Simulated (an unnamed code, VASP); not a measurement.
## Al2GaP3 in VASP and in the unnamed code

```
Al Ga P
1.0
    -3.89558    3.89537    0.00122
     3.89531    3.89509   -0.00110
     1.95029   -1.94784   -8.25611
Al Ga P
4 2 6
Cartesian
  0.0002 3.8952 -2.7519
  3.8959 3.8951 -2.7525
  1.9487 1.9472 -5.5043
  -1.9467 1.9474 -5.5030
  0.0026 3.8953 -8.2556
  3.8978 3.8949 -8.2565
  1.9505 -0.0004 -6.8739
  1.9502 3.8949 -6.8738
  0.0012 1.9474 -4.1277
  0.0009 5.8430 -4.1277
  -1.9470 3.8953 -1.3815
  1.9482 3.8953 -1.3829
```

Change from the starting cell: cell x2, atoms moved at random (sigma 0.1 Å) and cell strained at random (1.5 %), then relaxed without symmetry.

Alike in both runs: functional PBE; k mesh 4 × 4 × 4; occupations gaussian, width 0.1 eV; no spin polarisation.

The unnamed code relaxed the structure, and its values are those at the end. VASP's run is a single point on that final structure, the one shown.

```csv
,VASP,unnamed code
version,VASP 6.6.1,unnamed code
potentials or method,"VASP PAW PBE potentials, release 64 (Al, Ga_d, P)","scalar-relativistic, plane waves, PAW"
plane-wave cutoff (eV),520,420
valence electrons in the cell,68,68
```

|  | VASP | unnamed code | unnamed code less VASP |
| --- | --- | --- | --- |
| gap on the k mesh at the Fermi level (eV) | 1.64 | 1.64 | +0.001 |
| least direct gap on the mesh (eV) | 1.64 | 1.64 | +0.001 |
| pressure (GPa) | 0.0 | 0.0 | +0.07 |

How long it took:

|  | VASP | unnamed code |
| --- | --- | --- |
| wall time | not given | 6.7 min |
| run on | 1 core | 1 thread |
| processor | virtual AMD Turin | Intel Xeon at 2.5 GHz (Skylake/Cascade Lake) |
| launch command | `mpirun -np 1 vasp_std > vasp.out` | `dft run input.yaml --threads 1 --pin off --max-ram 2560MiB --backend cpu --events-out ev --progress --plain --runs-dir out` |

Each time is that of a single run on a shared host, so it is rough. The unnamed code's time covers its whole relaxation, of 5 steps. The unnamed code was a development build.
